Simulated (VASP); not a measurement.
# Al2O3 (P1) in VASP: further runs, part 2 of 2

VASP 6.6.1. The steps go on from the part before.

**3. Single point, LDA**

Input file INCAR:

```
ALGO = Normal ; EDIFF = 1E-6
ENCUT = 520 ; ISIF = 2
ISMEAR = 0 ; LASPH = True
LCHARG = False ; LREAL = False
LWAVE = False ; NBANDS = 20
NELM = 100 ; PREC = Accurate
SIGMA = 0.01
```

Input file KPOINTS:

```
k-points
0
Gamma
  3 3 1
```

Input file POSCAR:

```
Al2O3
1.0
    2.8439215330     -0.0067115727     -0.0009109967
   -1.4277563427      2.4685498382      0.0007371602
   -0.0029551588      0.0010508048      9.2588722562
Al O
2 3
Direct
    0.0175960132      0.0229232902      0.1474080245
    0.0016419844     -0.0047426639      0.8518786611
    0.3488438430      0.6881282426      0.2184221775
    0.6695301781      0.3411612174     -0.0002294193
    0.3339176363      0.6629282489      0.7806947836
```

Potentials or basis: VASP PAW LDA potentials, release 64 (Al, O).

Started as:

```bash
cat potpaw_LDA.64/Al/POTCAR potpaw_LDA.64/O/POTCAR > POTCAR
mpirun -np 1 vasp_std > vasp.out
```

OUTCAR:

```text
EDIFF = 1E-6
   ENCUT = 520
   ISIF = 2
   ISMEAR = 0
   LASPH = True
   LREAL = False
   NELM = 100
   PREC = Accurate

 ion  position               nearest neighbor table
   1  0.018  0.023  0.147-   3 1.77   3 1.77   3 1.77   4 2.11   4 2.14   4 2.17   2 2.74
   2  0.002  0.995  0.852-   5 1.77   5 1.77   5 1.77   4 2.12   4 2.14   4 2.16   1 2.74
   3  0.349  0.688  0.218-   1 1.77   1 1.77   1 1.77
   4  0.670  0.341  1.000-   1 2.11   2 2.12   2 2.14   1 2.14   2 2.16   1 2.17
   5  0.334  0.663  0.781-   2 1.77   2 1.77   2 1.77

  LATTYP: Found a triclinic cell.
 ALAT       =     2.8439295985
 B/A-ratio  =     0.9986536305
 C/A-ratio  =     3.2556617409
 COS(alpha) =     0.0001219804
 COS(beta)  =     0.0006397676
 COS(gamma) =     0.4965850047

  Lattice vectors:

 A1 = (  -2.8439215330,   0.0067115727,   0.0009109967)
 A2 = (  -1.4161651903,  -2.4618382655,   0.0001738365)
 A3 = (  -0.0029551588,   0.0010508048,   9.2588722562)

Analysis of symmetry for initial positions (statically):
=====================================================================
[... 158 lines left out ...]

 E-fermi :   0.9427     XC(G=0):  -8.9897

 val. band max:        0.8296618284   @ k =   0.3333   0.3333   0.0000
 cond. band min:       5.9314001507   @ k =   0.0000   0.0000   0.0000
 fundamental gap:      5.1017383223
 Fermi energy:         0.9426737741

 k-point     1 :       0.0000    0.0000    0.0000
  band No.  band energies     occupation
      1     -18.0167      2.00000
      2     -16.7773      2.00000
      3     -15.4684      2.00000
      4      -4.3370      2.00000
      5      -1.3210      2.00000
      6      -0.7827      2.00000
[... 104 lines left out ...]
     19      13.7745      0.00000
     20      14.7738      0.00000

------------------------ aborting loop because EDIFF is reached ----------------------------------------

  FORCE on cell =-STRESS in cart. coord.  units (eV):
  Direction    XX          YY          ZZ          XY          YZ          ZX
  --------------------------------------------------------------------------------------
  -------------------------------------------------------------------------------------
  Total        0.3957579      0.3900962      0.1098210     -0.0050574     -0.0095800     -0.0020110
  in kB        9.7682276      9.6284859      2.7106374     -0.1248279     -0.2364559     -0.0496358
  external PRESSURE =       7.3691170 kB  Pullay stress =       0.0000000 kB

 VOLUME and BASIS-vectors are now :
 -----------------------------------------------------------------------------
  energy-cutoff  :      520.00
  volume of cell :       64.91
      direct lattice vectors                 reciprocal lattice vectors
     2.843921533 -0.006711573 -0.000910997     0.352107782  0.203651571  0.000089270
    -1.427756343  2.468549838  0.000737160     0.000957307  0.405649835 -0.000045732
    -0.002955159  0.001050805  9.258872256     0.000034568 -0.000012259  0.108004527

 POSITION                                       TOTAL-FORCE (eV/Angst)
 -----------------------------------------------------------------------------------
      0.01688      0.05662      1.36483        -0.001207      0.002083     -0.002671
     -1.41883      2.45773      7.88817         0.000807      0.007562     -0.000957
      0.00896      1.69657      2.02253         0.000343     -0.006930      0.061908
      1.41404      0.83873      9.25639         0.000440      0.002623     -0.028526
      0.00083      1.63505      7.22854        -0.000384     -0.005337     -0.029754
 -----------------------------------------------------------------------------------
    total drift:                               -0.000226      0.000092      0.000228

  FREE ENERGIE OF THE ION-ELECTRON SYSTEM (eV)
  ---------------------------------------------------
  free  energy   TOTEN  =       -39.9974256215 eV

  energy  without entropy=      -39.9974256215  energy(sigma->0) =      -39.99742562
```

Run time: 4.3 s. Hardware: 1 thread of Intel Xeon 6975P-C (Granite Rapids), shared host; peak memory 0.15 GiB.

Results:

```
Free energy            : -39.9974 eV
Pressure               : 0.7 GPa
Largest force          : 0.062 eV/Å
Band gap on the k mesh : 5.10 eV, indirect (least direct gap 5.37 eV)
```

Forces in eV/Å, atoms in the order of the input:
```
Al  -0.001  0.002 -0.003
Al   0.001  0.008 -0.001
O    0.000 -0.007  0.062
O    0.000  0.003 -0.029
O    0.000 -0.005 -0.030
```

Levels at points of the mesh, in eV from the valence-band top:
```
           k point  band 9  band 10  band 11  band 12  band 13  band 14  band 15  band 16
(0.00, 0.00, 0.00)   -1.26    -0.63    -0.59    -0.27     5.10     7.52     8.13     9.30
```

Caveat: the k points lie up to 0.85 Å⁻¹ apart. A k mesh can miss the band edges.

**4. Single point, LDA**

Input file INCAR:

```
SYSTEM = Al2O3
PREC = Accurate ; ENCUT = 520
EDIFF = 1E-7 ; ISMEAR = 0
SIGMA = 0.01 ; LREAL = .FALSE.
LASPH = .TRUE. ; NELM = 80
ALGO = Normal ; ISIF = 2
LWAVE = .FALSE. ; LCHARG = .FALSE.
GGA = CA ; NBANDS = 20
```

Input file KPOINTS:

```
Automatic mesh
0
G
  3 3 1
  0 0 0
```

Input file POSCAR:

```
Al2O3
1.0
    2.8436373381     -0.0068237300     -0.0009189683
   -1.4277112092      2.4683363605      0.0007013703
   -0.0029811870      0.0009030766      9.2603359516
Al O
2 3
Direct
    0.0176283290      0.0229489980      0.1474210539
    0.0016695822     -0.0047384792      0.8518333309
    0.3487528339      0.6880731144      0.2185650325
    0.6695958076      0.3411446972     -0.0002988593
    0.3338830895      0.6629699974      0.7806537091
```

Started as:

```bash
cat potpaw_LDA.64/Al/POTCAR potpaw_LDA.64/O/POTCAR > POTCAR
mpirun -np 1 vasp_std > vasp.out
```

Wall time 4.8 s (1 thread of Intel Xeon 6975P-C (Granite Rapids), shared host); peak memory 0.15 GiB.

The run converged. Its results:

| Property | Result |
| --- | --- |
| Free energy | -39.9975 eV |
| Pressure | 0.7 GPa |
| Largest force | 0.040 eV/Å |
| Band gap on the k mesh | 5.10 eV, indirect (least direct gap 5.38 eV) |

Forces on the atoms (eV/Å):
```
Al  -0.004 -0.002  0.003
Al  -0.002  0.010  0.003
O    0.005 -0.002  0.040
O   -0.002  0.002 -0.016
O    0.004 -0.008 -0.030
```

Stress tensor (GPa, compression positive):
```
 0.98 -0.01  0.00
-0.01  0.97 -0.01
 0.00 -0.01  0.17
```

Levels at points of the mesh, in eV from the valence-band top:
```
           k point  band 9  band 10  band 11  band 12  band 13  band 14  band 15  band 16
(0.00, 0.00, 0.00)   -1.26    -0.62    -0.59    -0.27     5.10     7.53     8.13     9.31
```

Caveat: the k points lie up to 0.85 Å⁻¹ apart.

**5. The runs side by side**

| cell | gap on the mesh (eV) | pressure (GPa) | largest force (eV/Å) |
| --- | --- | --- | --- |
| a = 2.844, b = 2.852, c = 9.258 Å, angles 90.0, 90.0, 120.2°, 5 atoms | 5.10 | 0.8 | 0.08 |
| a = 2.844, b = 2.852, c = 9.259 Å, angles 90.0, 90.0, 120.2°, 5 atoms | 5.10 | 0.7 | 0.06 |
| a = 2.844, b = 2.851, c = 9.260 Å, angles 90.0, 90.0, 120.2°, 5 atoms | 5.10 | 0.7 | 0.04 |

Alike in all rows: task single point; level LDA; potentials or basis VASP PAW LDA potentials, release 64 (Al, O); no spin polarisation; k mesh 3 × 3 × 1; cutoff (eV) 520; smearing gaussian 0.01 eV.

Caveats: all runs use coarse meshes.

Absolute energies hang on the potentials; compare differences alone.
